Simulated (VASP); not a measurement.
# CuI (F-43m) in VASP: a series of runs

Runs on CuI. Level: r2SCAN. Tasks: single point, relaxation of cell and atoms.

All numbers are computed with VASP 6.6.1; they aren't measurements. Logs are shortened: lines on timing, memory, paths and dates and some standing lists are left out, and cuts for length are marked.

**1. The cell of the first run**

It takes space group F-43m (No. 216, cubic). Conventional cell: a = 6.139 Å, b = 6.139 Å, c = 6.139 Å, α = 90.00°, β = 90.00°, γ = 90.00°. Within 3.5 Å of Cu (site symmetry -43m) lie 4 I at 2.66 Å. Within 3.5 Å of I (site symmetry -43m) lie 4 Cu at 2.66 Å.

**2. Single point, r2SCAN**

File POSCAR:

```
CuI
1.0
    0.0000000000      3.0697453100      3.0697453100
    3.0697453100      0.0000000000      3.0697453100
    3.0697453100      3.0697453100      0.0000000000
Cu I
1 1
Direct
    0.2500000000      0.2500000000      0.2500000000
    0.0000000000      0.0000000000      0.0000000000
```

File INCAR.step1:

```
PREC = Accurate
ENCUT = 520
ISMEAR = -1
SIGMA = 0.02
LREAL = F
LASPH = T
NELM = 60
NBANDS = 16
GGA = PE
ALGO = Normal
EDIFF = 1E-4
LWAVE = T
LCHARG = F
```

File INCAR.step2:

```
PREC = Accurate
ENCUT = 520
EDIFF = 1E-6
ISMEAR = -1
SIGMA = 0.02
LREAL = F
LASPH = T
NELM = 60
ALGO = Normal
ISIF = 2
LWAVE = F
LCHARG = F
METAGGA = R2SCAN
LMIXTAU = T
NBANDS = 16
ISTART = 1
```

File KPOINTS:

```
regular mesh
0
Gamma
  8 8 8
```

Potentials or basis: VASP PAW PBE potentials, release 64 (Cu, I).

Command:

```bash
$ cat potpaw_PBE.64/Cu/POTCAR potpaw_PBE.64/I/POTCAR > POTCAR
$ cp INCAR.step1 INCAR
$ mpirun -np 1 vasp_std > vasp.out
$ cp INCAR.step2 INCAR
$ mpirun -np 1 vasp_std > vasp.out
```

OUTCAR:

```text
PREC = Accurate
   ENCUT = 520
   EDIFF = 1E-6
   ISMEAR = -1
   LREAL = F
   LASPH = T
   NELM = 60
   ISIF = 2
   METAGGA = R2SCAN
   ISTART = 1

 ion  position               nearest neighbor table
   1  0.250  0.250  0.250-   2 2.66   2 2.66   2 2.66   2 2.66
   2  0.000  0.000  0.000-   1 2.66   1 2.66   1 2.66   1 2.66

  LATTYP: Found a face centered cubic cell.
 ALAT       =     6.1394906200

  Lattice vectors:

 A1 = (   0.0000000000,   3.0697453100,   3.0697453100)
 A2 = (   3.0697453100,   0.0000000000,   3.0697453100)
 A3 = (   3.0697453100,   3.0697453100,   0.0000000000)

Analysis of symmetry for initial positions (statically):
=====================================================================
 Subroutine PRICEL returns:
 Original cell was already a primitive cell.

 Routine SETGRP: Setting up the symmetry group for a
 face centered cubic supercell.

 Subroutine GETGRP returns: Found 24 space group operations
 (whereof 24 operations were pure point group operations)
 out of a pool of 48 trial point group operations.

The static configuration has the point symmetry T_d .

Analysis of symmetry for dynamics (positions and initial velocities):
=====================================================================
 Subroutine PRICEL returns:
 Original cell was already a primitive cell.

 Routine SETGRP: Setting up the symmetry group for a
 face centered cubic supercell.

 Subroutine GETGRP returns: Found 24 space group operations
 (whereof 24 operations were pure point group operations)
 out of a pool of 48 trial point group operations.

The dynamic configuration has the point symmetry T_d .

 Subroutine INISYM returns: Found 24 space group operations
 (whereof 24 operations are pure point group operations),
 and found     1 'primitive' translations

----------------------------------------------------------------------------------------

                                     Primitive cell

  volume of cell :      57.8545

  direct lattice vectors                    reciprocal lattice vectors
     0.000000000  3.069745310  3.069745310    -0.162879962  0.162879962  0.162879962
     3.069745310  0.000000000  3.069745310     0.162879962 -0.162879962  0.162879962
     3.069745310  3.069745310  0.000000000     0.162879962  0.162879962 -0.162879962

  length of vectors
     4.341275450  4.341275450  4.341275450     0.282116370  0.282116370  0.282116370

  position of ions in fractional coordinates (direct lattice)
     0.250000000  0.250000000  0.250000000
     0.000000000  0.000000000  0.000000000

  ion indices of the primitive-cell ions
[... 75 lines left out ...]
   EDIFF  = 0.1E-05   stopping-criterion for ELM
   LREAL  =      F    real-space projection
   EDIFFG = 0.1E-04   stopping-criterion for IOM
   NSW    =      0    number of steps for IOM
   IBRION =     -1    ionic relax: 0-MD 1-quasi-New 2-CG
   NFREE  =      0    steps in history (QN), initial steepest desc. (CG)
   ISIF   =      2    stress and relaxation
   ISYM   =      2    0-nonsym 1-usesym 2-fastsym
   POTIM  = 0.5000    time-step for ionic-motion
   TEBEG  =    0.0;   TEEND  =   0.0 temperature during run
   PSTRESS=    0.0 pullay stress
   NELECT =      18.0000    total number of electrons
   NUPDOWN=      -1.0000    fix difference up-down
   EMIN   =  10.00;   EMAX   =-10.00  energy-range for DOS
   EFERMI =   0.00;   METHOD = LEGACY
   ISMEAR =    -1;   SIGMA  =   0.02  broadening in eV -4-tet -1-fermi 0-gaus
   EFERMI_NEDOS =   21; number of points for ismear=-14 and -15
   IALGO  =     38    algorithm
   IMIX   =      4    mixing-type and parameters
     AMIX     =   0.40;   BMIX     =  1.00
     AMIX_MAG =   1.60;   BMIX_MAG =  1.00
  volume/ion in A,a.u.               =      28.93       195.21
  Fermi-wavevector in a.u.,A,eV,Ry     =   1.109311  2.096294 16.742934  1.230571
  Thomas-Fermi vector in A             =   2.245849
   LORBIT       =      0    0 simple, 1 ext, 2 COOP (PROOUT), +10 PAW based schemes
   METAGGA = R2SCAN    functional components
   LHFCALC =     F    Hartree Fock is set to
   AEXX    =    0.0000 exact exchange contribution
   IVDW    =     0    specifies the selected vdW correction
   LEPSILON=     F    determine dielectric tensor
   LRPA    =     F    only Hartree local field effects (RPA)
 non-spin polarized calculation
  energy-cutoff  :      520.00
  volume of cell :       57.85
 maximum number of plane-waves:      1588
   NGX = 17   NGY = 17   NGZ = 17

 number of electron      17.9999995 magnetization

 Free energy of the ion-electron system (eV)
  ---------------------------------------------------
  ext. energy  EPLUGINS =         0.00000000
  ---------------------------------------------------
  free energy    TOTEN  =       -35.77243780 eV

  energy without entropy =      -35.77243780  energy(sigma->0) =      -35.77243780

 E-fermi :   4.3341     XC(G=0):  -9.2656

 val. band max:        3.8602444064   @ k =   0.0000   0.0000   0.0000
 cond. band min:       5.3693897904   @ k =   0.0000   0.0000   0.0000
 fundamental gap:      1.5091453839
 Fermi energy:         4.3340595366

 k-point     1 :       0.0000    0.0000    0.0000
  band No.  band energies     occupation
      1     -10.4662      2.00000
      2       0.2263      2.00000
      3       0.2264      2.00000
      4       0.2264      2.00000
      5       2.1778      2.00000
      6       2.1778      2.00000
[... 433 lines left out ...]
      3      -0.3260      2.00000
      4       0.1731      2.00000
      5       2.1102      2.00000
      6       2.1872      2.00000
[... 8 lines left out ...]
     15      14.9928      0.00000
     16      15.6080      0.00000

 [... further k-points ...]

------------------------ aborting loop because EDIFF is reached ----------------------------------------

  FORCE on cell =-STRESS in cart. coord.  units (eV):
  Direction    XX          YY          ZZ          XY          YZ          ZX
  --------------------------------------------------------------------------------------
  -------------------------------------------------------------------------------------
  Total       -0.8022269     -0.8022269     -0.8022269     -0.0000000     -0.0000000      0.0000000
  in kB      -22.2162503    -22.2162503    -22.2162503     -0.0000000     -0.0000000      0.0000000
  external PRESSURE =     -22.2162503 kB  Pullay stress =       0.0000000 kB

 VOLUME and BASIS-vectors are now :
 -----------------------------------------------------------------------------
  energy-cutoff  :      520.00
  volume of cell :       57.85
      direct lattice vectors                 reciprocal lattice vectors
     0.000000000  3.069745310  3.069745310    -0.162879962  0.162879962  0.162879962
     3.069745310  0.000000000  3.069745310     0.162879962 -0.162879962  0.162879962
     3.069745310  3.069745310  0.000000000     0.162879962  0.162879962 -0.162879962

 POSITION                                       TOTAL-FORCE (eV/Angst)
 -----------------------------------------------------------------------------------
      1.53487      1.53487      1.53487        -0.000000     -0.000000      0.000000
      0.00000      0.00000      0.00000         0.000000      0.000000     -0.000000
 -----------------------------------------------------------------------------------
    total drift:                               -0.000007     -0.000007     -0.000007

  FREE ENERGIE OF THE ION-ELECTRON SYSTEM (eV)
  ---------------------------------------------------
  free  energy   TOTEN  =       -35.7724377952 eV

  energy  without entropy=      -35.7724377952  energy(sigma->0) =      -35.77243780
```

OUTCAR.step1:

```text
PREC = Accurate
   ENCUT = 520
   ISMEAR = -1
   LREAL = F
   LASPH = T
   NELM = 60
[... 674 lines left out ...]
 -----------------------------------------------------------------------------------
      1.53487      1.53487      1.53487        -0.000000     -0.000000     -0.000000
      0.00000      0.00000      0.00000         0.000000      0.000000      0.000000
 -----------------------------------------------------------------------------------
    total drift:                                0.000001      0.000001      0.000001

  FREE ENERGIE OF THE ION-ELECTRON SYSTEM (eV)
  ---------------------------------------------------
  free  energy   TOTEN  =        -5.5573474084 eV

  energy  without entropy=       -5.5573474084  energy(sigma->0) =       -5.55734741
```

OSZICAR.step1:

```text
N       E                     dE             d eps       ncg     rms          rms(c)
DAV:   1     0.938582051662E+02    0.93858E+02   -0.75074E+03   928   0.119E+03
DAV:   2     0.237641628189E+00   -0.93621E+02   -0.84832E+02   992   0.229E+02
DAV:   3    -0.558138526991E+01   -0.58190E+01   -0.57407E+01  1192   0.601E+01
DAV:   4    -0.574444320659E+01   -0.16306E+00   -0.16299E+00  1160   0.945E+00
DAV:   5    -0.575340841779E+01   -0.89652E-02   -0.89650E-02  1376   0.252E+00    0.495E+00
DAV:   6    -0.568296829564E+01    0.70440E-01   -0.24053E+00   952   0.407E+01    0.320E+00
DAV:   7    -0.555763279832E+01    0.12534E+00   -0.57641E-01  1008   0.243E+01    0.158E+00
DAV:   8    -0.555901701284E+01   -0.13842E-02   -0.30394E-02  1488   0.232E+00    0.418E-01
DAV:   9    -0.555717788156E+01    0.18391E-02   -0.69387E-03  1192   0.239E+00    0.140E-01
DAV:  10    -0.555734253769E+01   -0.16466E-03   -0.53809E-04  1096   0.156E-01    0.309E-02
DAV:  11    -0.555734740844E+01   -0.48707E-05   -0.10551E-04   872   0.284E-01
   1 F= -.55573474E+01 E0= -.55573474E+01  d E =-.150745E-10
```

Run time: 30 s. Hardware: 1 thread of Intel Xeon 8481C, shared host; peak memory 0.2 GiB.

Results:

| Property | Result |
| --- | --- |
| Free energy | -35.7724 eV |
| Pressure | -2.2 GPa |
| Band gap on the k mesh | 1.51 eV |

Caveat: the PAW data sets were made with another functional, which shifts forces and pressure a little; spin-orbit coupling is left out, which moves the levels of the heavy elements. r2SCAN opens gaps a little over a GGA but as a rule still falls short of measured ones.

**3. Single point, r2SCAN**

This run uses another cell than the first one, of 26.20 Å³/atom.

File POSCAR:

```
CuI
1.0
    0.0000000000      2.9700069600      2.9700069600
    2.9700069600      0.0000000000      2.9700069600
    2.9700069600      2.9700069600      0.0000000000
Cu I
1 1
Direct
    0.2500000000      0.2500000000      0.2500000000
    0.0000000000      0.0000000000      0.0000000000
```

File INCAR.step1:

```
ALGO = Normal
EDIFF = 1E-4
ENCUT = 520
GGA = PE
ISMEAR = -1
LASPH = True
LCHARG = False
LREAL = False
LWAVE = True
NBANDS = 16
NELM = 100
PREC = Accurate
SIGMA = 0.02
```

File INCAR.step2:

```
ALGO = Normal
EDIFF = 1E-6
ENCUT = 520
ISIF = 2
ISMEAR = -1
ISTART = 1
LASPH = True
LCHARG = True
LELF = True
LMIXTAU = True
LREAL = False
LVHAR = True
LWAVE = False
METAGGA = R2SCAN
NBANDS = 16
NELM = 100
PREC = Accurate
SIGMA = 0.02
```

File KPOINTS:

```
k-points
0
Gamma
  8 8 8
```

Potentials or basis: VASP PAW PBE potentials, release 64 (Cu, I).

Command:

```bash
$ cat potpaw_PBE.64/Cu/POTCAR potpaw_PBE.64/I/POTCAR > POTCAR
$ cp INCAR.step1 INCAR
$ mpirun -np 1 vasp_std > vasp.out
$ cp INCAR.step2 INCAR
$ mpirun -np 1 vasp_std > vasp.out
```

Wall time 50 s (1 thread of Intel Xeon 8481C, shared host); peak memory 0.2 GiB.

Results (log left out):

```
Free energy            : -35.7818 eV
Pressure               : 2.0 GPa
Band gap on the k mesh : 1.80 eV
```

Levels at points of the mesh, in eV from the valence-band top:
```
           k point  band 7  band 8  band 9  band 10  band 11  band 12
(0.00, 0.00, 0.00)    0.00    0.00    0.00     1.80     5.17     5.17
(0.50, 0.00, 0.00)   -2.03   -0.82   -0.82     2.60     5.70     5.70
(0.50, 0.50, 0.00)   -2.01   -1.73   -1.73     2.82     3.14    10.27
```

Caveat: the PAW data sets were made with another functional, which shifts forces and pressure a little; spin-orbit coupling is left out, which moves the levels of the heavy elements. r2SCAN opens gaps a little over a GGA but as a rule still falls short of measured ones.

**4. Relaxation of cell and atoms, r2SCAN**

This run uses another cell than the first one, of 27.86 Å³/atom.

File POSCAR:

```
CuI
1.0
    0.0000000000      3.0315000000      3.0315000000
    3.0315000000      0.0000000000      3.0315000000
    3.0315000000      3.0315000000      0.0000000000
Cu I
1 1
Direct
    0.2500000000      0.2500000000      0.2500000000
    0.0000000000      0.0000000000      0.0000000000
```

File INCAR.step1:

```
ALGO = Normal
EDIFF = 1E-4
ENCUT = 600
GGA = PE
ISMEAR = -1
LASPH = True
LCHARG = False
LREAL = False
LWAVE = True
NELM = 60
PREC = Accurate
SIGMA = 0.02
```

File INCAR.step2:

```
ALGO = Normal
EDIFF = 1E-6
EDIFFG = -0.01
ENCUT = 600
IBRION = 2
ISIF = 3
ISMEAR = -1
ISTART = 1
LASPH = True
LCHARG = False
LMIXTAU = True
LREAL = False
LWAVE = False
METAGGA = R2SCAN
NELM = 60
NSW = 80
PREC = Accurate
SIGMA = 0.02
```

KPOINTS is that of step 3.

Command:

```bash
$ cat potpaw_PBE.64/Cu/POTCAR potpaw_PBE.64/I/POTCAR > POTCAR
$ cp INCAR.step1 INCAR
$ mpirun -np 1 vasp_std > vasp.out
$ cp INCAR.step2 INCAR
$ mpirun -np 1 vasp_std > vasp.out
```

It took 2 min on 1 thread of Intel Xeon 8481C, shared host; peak memory 0.24 GiB.

It converged, with:

* Free energy: -35.7971 eV
* Relaxed volume: 27.23 Å³/atom
* Relaxed cell: a = 4.255 Å, b = 4.255 Å, c = 4.255 Å, α = 60.00°, β = 60.00°, γ = 60.00°
* Space group after relaxing (to 0.1 Å): F-43m (No. 216)
* Energy gained by relaxing: 1.5 meV/atom
* Ionic steps: 2
* Pressure after relaxing: 0.1 GPa
* Band gap on the k mesh: 1.68 eV

Step by step:
```tsv
step	energy change (eV)	largest force (eV/Å)	pressure (GPa)	volume (Å³)
1	0.0000	0.0000	-0.90	55.72
2	-0.0030	0.0000	0.05	54.47
```

Final structure:
```xyz
2
Lattice="0.0000 3.0086 3.0086 3.0086 0.0000 3.0086 3.0086 3.0086 0.0000" Properties=species:S:1:pos:R:3 pbc="T T T"
Cu    1.5043    1.5043    1.5043
I     0.0000    3.0086    3.0086
```

Levels at points of the mesh, in eV from the valence-band top:
| k point | band 6 | band 7 | band 8 | band 9 | band 10 | band 11 | band 12 | band 13 |
| --- | --- | --- | --- | --- | --- | --- | --- | --- |
| (0.00, 0.00, 0.00) | -1.93 | 0.00 | 0.00 | 0.00 | 1.68 | 5.22 | 5.22 | 5.22 |
| (0.50, 0.00, 0.00) | -1.90 | -1.86 | -0.75 | -0.75 | 2.57 | 5.73 | 5.73 | 7.76 |
| (0.50, 0.50, 0.00) | -1.85 | -1.84 | -1.58 | -1.58 | 2.90 | 3.17 | 9.96 | 10.53 |

Caveat: the PAW data sets were made with another functional, which shifts forces and pressure a little; spin-orbit coupling is left out, which moves the levels of the heavy elements. r2SCAN opens gaps a little over a GGA but as a rule still falls short of measured ones.

**5. Single point, r2SCAN**

This run uses another cell than the first one, of 26.74 Å³/atom.

File POSCAR:

```
CuI
1.0
    0.0000000000      2.9904904100      2.9904904100
    2.9904904100      0.0000000000      2.9904904100
    2.9904904100      2.9904904100      0.0000000000
Cu I
1 1
Direct
    0.2500000000      0.2500000000      0.2500000000
    0.0000000000      0.0000000000      0.0000000000
```

File INCAR.step1:

```
SYSTEM = CuI
  PREC = Accurate
  ENCUT = 520
  ISMEAR = -1
  SIGMA = 0.02
  LREAL = .FALSE.
  LASPH = .TRUE.
  NELM = 80
  NBANDS = 16
  GGA = PE
  ALGO = Normal
  EDIFF = 1E-4
  LWAVE = .TRUE.
  LCHARG = .FALSE.
```

File INCAR.step2:

```
SYSTEM = CuI
  PREC = Accurate
  ENCUT = 520
  EDIFF = 1E-6
  ISMEAR = -1
  SIGMA = 0.02
  LREAL = .FALSE.
  LASPH = .TRUE.
  NELM = 80
  ALGO = Normal
  ISIF = 2
  LWAVE = .FALSE.
  LCHARG = .FALSE.
  METAGGA = R2SCAN
  LMIXTAU = .TRUE.
  NBANDS = 16
  ISTART = 1
```

File KPOINTS:

```
regular mesh
0
G
  8 8 8
  0 0 0
```

Command:

```bash
$ cat potpaw_PBE.64/Cu/POTCAR potpaw_PBE.64/I/POTCAR > POTCAR
$ cp INCAR.step1 INCAR
$ mpirun -np 1 vasp_std > vasp.out
$ cp INCAR.step2 INCAR
$ mpirun -np 1 vasp_std > vasp.out
```

Wall time 54 s (1 thread of Intel Xeon 8481C, shared host); peak memory 0.2 GiB.

It converged, with:

| Property | Result |
| --- | --- |
| Free energy | -35.7920 eV |
| Pressure | 0.9 GPa |
| Band gap on the k mesh | 1.74 eV |

Levels at points of the mesh, in eV from the valence-band top:
```
           k point  band 5  band 6  band 7  band 8  band 9  band 10  band 11  band 12  band 13  band 14
(0.00, 0.00, 0.00)   -2.01   -2.01    0.00    0.00    0.00     1.74     5.19     5.19     5.19     8.72
(0.50, 0.00, 0.00)   -1.98   -1.98   -1.94   -0.78   -0.78     2.58     5.71     5.71     7.79     9.87
(0.50, 0.50, 0.00)   -2.06   -1.93   -1.91   -1.65   -1.65     2.86     3.16    10.11    10.63    10.63
```

Caveat: the PAW data sets were made with another functional, which shifts forces and pressure a little; spin-orbit coupling is left out, which moves the levels of the heavy elements. r2SCAN opens gaps a little over a GGA but as a rule still falls short of measured ones.

**6. Single point, r2SCAN**

This run uses another cell than the first one, of 28.38 Å³/atom.

File POSCAR:

```
CuI
1.0
    0.0000000000      3.0503160200      3.0503160200
    3.0503160200      0.0000000000      3.0503160200
    3.0503160200      3.0503160200      0.0000000000
Cu I
1 1
Direct
    0.2500000000      0.2500000000      0.2500000000
    0.0000000000      0.0000000000      0.0000000000
```

File INCAR.step1:

```
SYSTEM = CuI
  PREC = Accurate
  ENCUT = 520
  ISMEAR = -1
  SIGMA = 0.02
  LREAL = .False.
  LASPH = .True.
  NELM = 60
  NBANDS = 16
  GGA = PE
  ALGO = Normal
  EDIFF = 1E-4
  LWAVE = .True.
  LCHARG = .False.
```

File INCAR.step2:

```
SYSTEM = CuI
  PREC = Accurate
  ENCUT = 520
  EDIFF = 1E-6
  ISMEAR = -1
  SIGMA = 0.02
  LREAL = .False.
  LASPH = .True.
  NELM = 60
  ALGO = Normal
  ISIF = 2
  LWAVE = .False.
  LCHARG = .True.
  METAGGA = R2SCAN
  LMIXTAU = .True.
  LELF = .True.
  LVHAR = .True.
  NBANDS = 16
  ISTART = 1
```

File KPOINTS:

```
regular mesh
0
Gamma
  8 8 8
  0 0 0
```

Potentials or basis: VASP PAW PBE potentials, release 64 (Cu, I).

Command:

```bash
$ cat potpaw_PBE.64/Cu/POTCAR potpaw_PBE.64/I/POTCAR > POTCAR
$ cp INCAR.step1 INCAR
$ mpirun -np 1 vasp_std > vasp.out
$ cp INCAR.step2 INCAR
$ mpirun -np 1 vasp_std > vasp.out
```

Wall time 44 s (1 thread of Intel Xeon 8481C, shared host); peak memory 0.2 GiB.

It converged, with:

```yaml
Free_energy: -35.7850 eV
Pressure: -1.6 GPa
Band_gap_on_the_k_mesh: 1.56 eV
```

Levels at points of the mesh, in eV from the valence-band top:
| k point | band 5 | band 6 | band 7 | band 8 | band 9 | band 10 | band 11 | band 12 | band 13 | band 14 |
| --- | --- | --- | --- | --- | --- | --- | --- | --- | --- | --- |
| (0.00, 0.00, 0.00) | -1.76 | -1.76 | 0.00 | 0.00 | 0.00 | 1.56 | 5.27 | 5.27 | 5.27 | 8.61 |
| (0.50, 0.00, 0.00) | -1.73 | -1.73 | -1.70 | -0.68 | -0.68 | 2.53 | 5.76 | 5.76 | 7.67 | 9.58 |
| (0.50, 0.50, 0.00) | -1.79 | -1.69 | -1.67 | -1.43 | -1.43 | 2.98 | 3.19 | 9.65 | 10.31 | 10.31 |

Caveat: the PAW data sets were made with another functional, which shifts forces and pressure a little; spin-orbit coupling is left out, which moves the levels of the heavy elements.

**7. Overview**

| task | cell | cutoff (eV) | gap on the mesh (eV) | pressure (GPa) |
| --- | --- | --- | --- | --- |
| single point | a = 4.341 Å, angles 60.0°, 2 atoms | 520 | 1.51 | -2.2 |
| single point | a = 4.200 Å, angles 60.0°, 2 atoms | 520 | 1.80 | 2.0 |
| relaxation of cell and atoms | relaxed from a = 4.287 Å, angles 60.0°, 2 atoms | 600 | 1.68 | 0.1 |
| single point | a = 4.229 Å, angles 60.0°, 2 atoms | 520 | 1.74 | 0.9 |
| single point | a = 4.314 Å, angles 60.0°, 2 atoms | 520 | 1.56 | -1.6 |

Alike in all rows: level r2SCAN; potentials or basis VASP PAW PBE potentials, release 64 (Cu, I); no spin polarisation; k mesh 8 × 8 × 8; smearing fermi-dirac 0.02 eV.

Caveats: the PAW data sets were made with another functional, which shifts forces and pressure a little; spin-orbit coupling is left out, which moves the levels of the heavy elements.

Absolute energies hang on the potentials; compare differences alone.
